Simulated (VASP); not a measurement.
# SiO2 (P3_121) in VASP: electric field gradients with PBE

Aim: the electric field gradients of SiO2 with PBE.

Program: VASP 6.6.1. These are calculated values, not measurements. Logs are shortened: lines on timing, memory, paths and dates and some standing lists are left out, and cuts for length are marked.

## 1. The cell of the first run

It takes space group P3_121 (No. 152, trigonal). The conventional cell has a = 4.916 Å, b = 4.916 Å, c = 5.409 Å, α = 90.00°, β = 90.00°, γ = 120.00°. Within 2.2 Å of Si (site symmetry 2) lie 4 O at 1.62 to 1.63 Å. O (site symmetry 1) has 2 Si at 1.62 to 1.63 Å within 2.2 Å.

## 2. Electric field gradients, PBE

Contents of INCAR:

```
SYSTEM = SiO2
ALGO = Normal ; EDIFF = 1E-8
ENCUT = 520 ; GGA = PE
GGA_COMPAT = .FALSE. ; ISIF = 2
ISMEAR = -1 ; LASPH = .TRUE.
LCHARG = .FALSE. ; LEFG = .TRUE.
LREAL = .FALSE. ; LWAVE = .FALSE.
NBANDS = 34 ; NELM = 120
PREC = Accurate ; SIGMA = 0.05
```

Contents of KPOINTS:

```
k-points
0
G
  5 5 4
  0 0 0
```

Contents of POSCAR:

```
SiO2
1.0
    4.9158000000      0.0000000000      0.0000000000
   -2.4579000000      4.2572076799      0.0000000000
    0.0000000000      0.0000000000      5.4091000000
Si O
3 6
Direct
    0.5337779807      0.0000000000      0.3333333333
    0.0000000000      0.5337779807      0.6666666667
    0.4662220193      0.4662220193      0.0000000000
    0.1360610292      0.4096167292      0.8869526613
    0.5903832708      0.7264443000      0.2202859946
    0.2735557000      0.8639389708      0.5536193280
    0.4096167292      0.1360610292      0.1130473387
    0.7264443000      0.5903832708      0.7797140054
    0.8639389708      0.2735557000      0.4463806720
```

Potentials or basis: VASP PAW PBE potentials, release 64 (Si, O).

On the command line:

```
$ cat potpaw_PBE.64/Si/POTCAR potpaw_PBE.64/O/POTCAR > POTCAR
$ mpirun -np 1 vasp_std > vasp.out
```

OUTCAR:

```text
SYSTEM = SiO2
   EDIFF = 1E-8
   ENCUT = 520
   GGA = PE
   ISIF = 2
   ISMEAR = -1
   LASPH = .TRUE.
   LREAL = .FALSE.
   NELM = 120
   PREC = Accurate

 ion  position               nearest neighbor table
   1  0.534  0.000  0.333-   9 1.62   5 1.62   7 1.63   6 1.63   3 3.06   3 3.06   2 3.06   2 3.06

   2  0.000  0.534  0.667-   6 1.62   8 1.62   4 1.63   9 1.63   3 3.06   3 3.06   1 3.06   1 3.06

   3  0.466  0.466  0.000-   7 1.62   4 1.62   5 1.63   8 1.63   1 3.06   1 3.06   2 3.06   2 3.06

   4  0.136  0.410  0.887-   3 1.62   2 1.63
   5  0.590  0.726  0.220-   1 1.62   3 1.63
   6  0.274  0.864  0.554-   2 1.62   1 1.63
   7  0.410  0.136  0.113-   3 1.62   1 1.63
   8  0.726  0.590  0.780-   2 1.62   3 1.63
   9  0.864  0.274  0.446-   1 1.62   2 1.63

  LATTYP: Found a hexagonal cell.
 ALAT       =     4.9158000000
 C/A-ratio  =     1.1003498922

  Lattice vectors:

 A1 = (   4.9158000000,   0.0000000000,   0.0000000000)
 A2 = (  -2.4579000000,   4.2572076799,   0.0000000000)
 A3 = (   0.0000000000,   0.0000000000,   5.4091000000)

Analysis of symmetry for initial positions (statically):
=====================================================================
 Subroutine PRICEL returns:
 Original cell was already a primitive cell.

 Routine SETGRP: Setting up the symmetry group for a
 hexagonal supercell.

 Subroutine GETGRP returns: Found  6 space group operations
 (whereof  2 operations were pure point group operations)
 out of a pool of 24 trial point group operations.

The static configuration has the point symmetry C_2 .
 The point group associated with its full space group is D_3 .

Analysis of symmetry for dynamics (positions and initial velocities):
=====================================================================
 Subroutine PRICEL returns:
 Original cell was already a primitive cell.

 Routine SETGRP: Setting up the symmetry group for a
 hexagonal supercell.

 Subroutine GETGRP returns: Found  6 space group operations
 (whereof  2 operations were pure point group operations)
 out of a pool of 24 trial point group operations.

The dynamic configuration has the point symmetry C_2 .
 The point group associated with its full space group is D_3 .

 Subroutine INISYM returns: Found  6 space group operations
 (whereof  2 operations are pure point group operations),
 and found     1 'primitive' translations

----------------------------------------------------------------------------------------

                                     Primitive cell

  volume of cell :     113.1994

  direct lattice vectors                    reciprocal lattice vectors
     4.915800000  0.000000000  0.000000000     0.203425689  0.117447876  0.000000000
    -2.457900000  4.257207680  0.000000000     0.000000000  0.234895752  0.000000000
     0.000000000  0.000000000  5.409100000     0.000000000  0.000000000  0.184873639

  length of vectors
     4.915800000  4.915800000  5.409100000     0.234895752  0.234895752  0.184873639

  position of ions in fractional coordinates (direct lattice)
     0.533777981  0.000000000  0.333333333
     1.000000000  0.533777981  0.666666667
     0.466222019  0.466222019  0.000000000
     0.136061029  0.409616729  0.886952661
     0.590383271  0.726444300  0.220285995
     0.273555700  0.863938971  0.553619328
     0.409616729  0.136061029  0.113047339
     0.726444300  0.590383271  0.779714005
     0.863938971  0.273555700  0.446380672

  ion indices of the primitive-cell ions
   primitive index   ion index
                 1           1
                 2           2
                 3           3
                 4           4
                 5           5
                 6           6
                 7           7
                 8           8
                 9           9

----------------------------------------------------------------------------------------

 KPOINTS: k-points

Automatic generation of k-mesh.
 Grid dimensions read from file:
 generate k-points for:    5    5    4

 Generating k-lattice:

  Cartesian coordinates                     Fractional coordinates (reciprocal lattice)
     0.040685138  0.023489575  0.000000000     0.200000000  0.000000000  0.000000000
     0.000000000  0.046979150  0.000000000     0.000000000  0.200000000  0.000000000
     0.000000000  0.000000000  0.046218410     0.000000000  0.000000000  0.250000000

  Length of vectors
     0.046979150  0.046979150  0.046218410

  Shift w.r.t. Gamma in fractional coordinates (k-lattice)
     0.000000000  0.000000000  0.000000000

 Subroutine IBZKPT returns following result:
 ===========================================

 Found     17 irreducible k-points:

 Following reciprocal coordinates:
            Coordinates               Weight
  0.000000  0.000000  0.000000      1.000000
  0.200000  0.000000  0.000000      6.000000
  0.400000 -0.000000  0.000000      6.000000
  0.200000  0.200000  0.000000      6.000000
  0.400000  0.200000  0.000000      6.000000
  0.000000  0.000000  0.250000      2.000000
[... 9 lines left out ...]
  0.200000  0.200000  0.500000      6.000000
  0.400000  0.200000  0.500000      6.000000
   k-points           NKPTS =     17   k-points in BZ     NKDIM =     17   number of bands    NBANDS=     34
   number of dos      NEDOS =    301   number of ions     NIONS =      9
   total plane-waves  NPLWV =  64000
   dimension x,y,z NGX =    40 NGY =   40 NGZ =   40
   dimension x,y,z NGXF=    80 NGYF=   80 NGZF=   80
   ions per type =               3   6
   NGX,Y,Z   is equivalent  to a cutoff of  13.53, 13.53, 12.29 a.u.
   NGXF,Y,Z  is equivalent  to a cutoff of  27.05, 27.05, 24.59 a.u.
 SYSTEM =  SiO2
   PREC   = accura    normal or accurate (medium, high low for compatibility)
   ISTART =      0    job   : 0-new  1-cont  2-samecut
   ICHARG =      2    charge: 1-file 2-atom 10-const
   ISPIN  =      1    spin polarized calculation?
   LNONCOLLINEAR =      F non collinear calculations
   LSORBIT =      F    spin-orbit coupling
   LASPH  =      T    aspherical Exc in radial PAW
   ENCUT  =  520.0 eV  38.22 Ry    6.18 a.u.   9.14  9.14 10.06*2*pi/ulx,y,z
   NELM   =    120;   NELMIN=  2; NELMDL= -5     # of ELM steps
   EDIFF  = 0.1E-07   stopping-criterion for ELM
   LREAL  =      F    real-space projection
   EDIFFG = 0.1E-06   stopping-criterion for IOM
   NSW    =      0    number of steps for IOM
   IBRION =     -1    ionic relax: 0-MD 1-quasi-New 2-CG
   NFREE  =      0    steps in history (QN), initial steepest desc. (CG)
   ISIF   =      2    stress and relaxation
   ISYM   =      2    0-nonsym 1-usesym 2-fastsym
   POTIM  = 0.5000    time-step for ionic-motion
   TEBEG  =    0.0;   TEEND  =   0.0 temperature during run
   PSTRESS=    0.0 pullay stress
   NELECT =      48.0000    total number of electrons
   NUPDOWN=      -1.0000    fix difference up-down
   EMIN   =  10.00;   EMAX   =-10.00  energy-range for DOS
   EFERMI =   0.00;   METHOD = LEGACY
   ISMEAR =    -1;   SIGMA  =   0.05  broadening in eV -4-tet -1-fermi 0-gaus
   EFERMI_NEDOS =   21; number of points for ismear=-14 and -15
   IALGO  =     38    algorithm
   IMIX   =      4    mixing-type and parameters
     AMIX     =   0.40;   BMIX     =  1.00
     AMIX_MAG =   1.60;   BMIX_MAG =  1.00
  volume/ion in A,a.u.               =      12.58        84.88
  Fermi-wavevector in a.u.,A,eV,Ry     =   1.229912  2.324196 20.581295  1.512683
  Thomas-Fermi vector in A             =   2.364781
   LORBIT       =      0    0 simple, 1 ext, 2 COOP (PROOUT), +10 PAW based schemes
   GGA     = PE    functional components
   LHFCALC =     F    Hartree Fock is set to
   AEXX    =    0.0000 exact exchange contribution
   IVDW    =     0    specifies the selected vdW correction
   LEPSILON=     F    determine dielectric tensor
   LRPA    =     F    only Hartree local field effects (RPA)
 non-spin polarized calculation
  energy-cutoff  :      520.00
  volume of cell :      113.20
 maximum number of plane-waves:      3068
 NGX is ok and might be reduce to    40
   NGX = 19   NGY = 19   NGZ = 21

 number of electron      47.9999996 magnetization

 Free energy of the ion-electron system (eV)
  ---------------------------------------------------
  ext. energy  EPLUGINS =         0.00000000
  ---------------------------------------------------
  free energy    TOTEN  =       -71.08263179 eV

  energy without entropy =      -71.08263179  energy(sigma->0) =      -71.08263179

 E-fermi :   2.2745     XC(G=0):  -9.2479

 val. band max:        1.0900379753   @ k =   0.4000   0.2000   0.0000
 cond. band min:       6.9484398397   @ k =   0.0000   0.0000   0.0000
 fundamental gap:      5.8584018645
 Fermi energy:         2.2745222607

 k-point     1 :       0.0000    0.0000    0.0000
  band No.  band energies     occupation
      1     -18.2211      2.00000
      2     -16.7156      2.00000
      3     -16.7156      2.00000
      4     -16.0755      2.00000
      5     -16.0755      2.00000
      6     -16.0651      2.00000
[... 26 lines left out ...]
     33      13.3818      0.00000
     34      13.3831      0.00000
[... 561 lines left out ...]
      4     -16.1770      2.00000
      5     -16.1239      2.00000
      6     -16.1184      2.00000
[... 26 lines left out ...]
     33      12.5075      0.00000
     34      12.7592      0.00000

------------------------ aborting loop because EDIFF is reached ----------------------------------------

  FORCE on cell =-STRESS in cart. coord.  units (eV):
  Direction    XX          YY          ZZ          XY          YZ          ZX
  --------------------------------------------------------------------------------------
  -------------------------------------------------------------------------------------
  Total        1.6984623      1.6984623      1.8932684      0.0000000     -0.0000000      0.0000000
  in kB       24.0393340     24.0393340     26.7965393      0.0000000     -0.0000000      0.0000000
  external PRESSURE =      24.9584024 kB  Pullay stress =       0.0000000 kB

 VOLUME and BASIS-vectors are now :
 -----------------------------------------------------------------------------
  energy-cutoff  :      520.00
  volume of cell :      113.20
      direct lattice vectors                 reciprocal lattice vectors
     4.915800000  0.000000000  0.000000000     0.203425689  0.117447876  0.000000000
    -2.457900000  4.257207680  0.000000000     0.000000000  0.234895752  0.000000000
     0.000000000  0.000000000  5.409100000     0.000000000  0.000000000  0.184873639

 POSITION                                       TOTAL-FORCE (eV/Angst)
 -----------------------------------------------------------------------------------
      2.62395      0.00000      1.80303         0.024714     -0.000000     -0.000000
     -1.31197      2.27240      3.60607        -0.012357      0.021403     -0.000000
      1.14593      1.98480      0.00000        -0.012357     -0.021403     -0.000000
     -0.33795      1.74382      4.79762        -0.005000      0.021530      0.001285
      1.11668      3.09262      1.19155        -0.016145     -0.015095      0.001285
     -0.77873      3.67797      2.99458         0.021145     -0.006434      0.001285
      1.67917      0.57924      0.61148         0.021145      0.006434     -0.001285
      2.11995      2.51338      4.21755        -0.005000     -0.021530     -0.001285
      3.57458      1.16458      2.41452        -0.016145      0.015095     -0.001285
 -----------------------------------------------------------------------------------
    total drift:                               -0.000009     -0.000016     -0.000000

  FREE ENERGIE OF THE ION-ELECTRON SYSTEM (eV)
  ---------------------------------------------------
  free  energy   TOTEN  =       -71.0826317881 eV

  energy  without entropy=      -71.0826317881  energy(sigma->0) =      -71.08263179

 Electric field gradients (V/A^2)
---------------------------------------------------------------------
 ion       V_xx      V_yy      V_zz      V_xy      V_xz      V_yz
---------------------------------------------------------------------
   1       6.534    -4.913    -1.621    -0.000    -0.000    -1.560
   2      -2.051     3.672    -1.621    -4.956     1.351     0.780
   3      -2.051     3.672    -1.621     4.956    -1.351     0.780
   4      42.367   -43.184     0.817    -2.592    63.560   -16.475
   5     -24.047    23.225     0.822   -35.747   -17.513    63.282
   6     -19.554    18.733     0.820    38.345   -46.048   -46.807
   7     -19.552    18.735     0.817   -38.341    46.048   -46.807
   8      42.365   -43.187     0.822     2.596   -63.560   -16.475
   9     -24.046    23.226     0.820    35.751    17.512    63.282
---------------------------------------------------------------------

 Electric field gradients after diagonalization (V/A^2)
 (convention: |V_zz| > |V_xx| > |V_yy|)
----------------------------------------------------------------------
 ion       V_xx      V_yy      V_zz     asymmetry (V_yy - V_xx)/ V_zz
----------------------------------------------------------------------
   1      -5.535    -0.999     6.534       0.694
   2      -5.535    -0.999     6.534       0.694
   3      -5.535    -0.999     6.533       0.694
   4     -56.537   -32.976    89.514       0.263
   5     -56.535   -32.979    89.514       0.263
   6     -56.537   -32.979    89.516       0.263
   7     -56.537   -32.976    89.514       0.263
   8     -56.535   -32.979    89.514       0.263
   9     -56.537   -32.979    89.516       0.263
----------------------------------------------------------------------

           NMR quadrupolar parameters

 Cq : quadrupolar parameter    Cq=e*Q*V_zz/h
 eta: asymmetry parameters     (V_yy - V_xx)/ V_zz
 Q  : nuclear electric quadrupole moment in mb (millibarn)
----------------------------------------------------------------------
 ion       Cq(MHz)       eta       Q (mb)
----------------------------------------------------------------------
   1       0.016       0.694       1.000
   2       0.016       0.694       1.000
   3       0.016       0.694       1.000
   4       0.216       0.263       1.000
   5       0.216       0.263       1.000
   6       0.216       0.263       1.000
   7       0.216       0.263       1.000
   8       0.216       0.263       1.000
   9       0.216       0.263       1.000
----------------------------------------------------------------------
```

Wall time 2.1 min (1 thread of Intel Xeon 8481C, shared host); peak memory 0.24 GiB.

What came out:

- Free energy: -71.0826 eV
- Pressure: 2.5 GPa
- Largest force: 0.025 eV/Å
- Band gap on the k mesh: 5.86 eV (least direct gap 6.13 eV)
- Largest electric field gradient by atom: Si +6.5; O +89.5 V/Å²

Forces on the atoms (eV/Å):
```
Si   0.025  0.000  0.000
Si  -0.012  0.021  0.000
Si  -0.012 -0.021  0.000
O   -0.005  0.022  0.001
O   -0.016 -0.015  0.001
O    0.021 -0.006  0.001
O    0.021  0.006 -0.001
O   -0.005 -0.022 -0.001
O   -0.016  0.015 -0.001
```

Electric field gradients, principal values (V/Å²):
```csv
atom,least,middle,greatest (by size)
1 Si,-0.999,-5.535,6.534
2 Si,-0.999,-5.535,6.534
3 Si,-0.999,-5.535,6.533
4 O,-32.976,-56.537,89.514
5 O,-32.979,-56.535,89.514
6 O,-32.979,-56.537,89.516
7 O,-32.976,-56.537,89.514
8 O,-32.979,-56.535,89.514
9 O,-32.979,-56.537,89.516
```

Caveat: without QUAD_EFG the Cq values of the log hold for a quadrupole moment of 1 mb, not for the nuclei. A k mesh can miss the band edges.
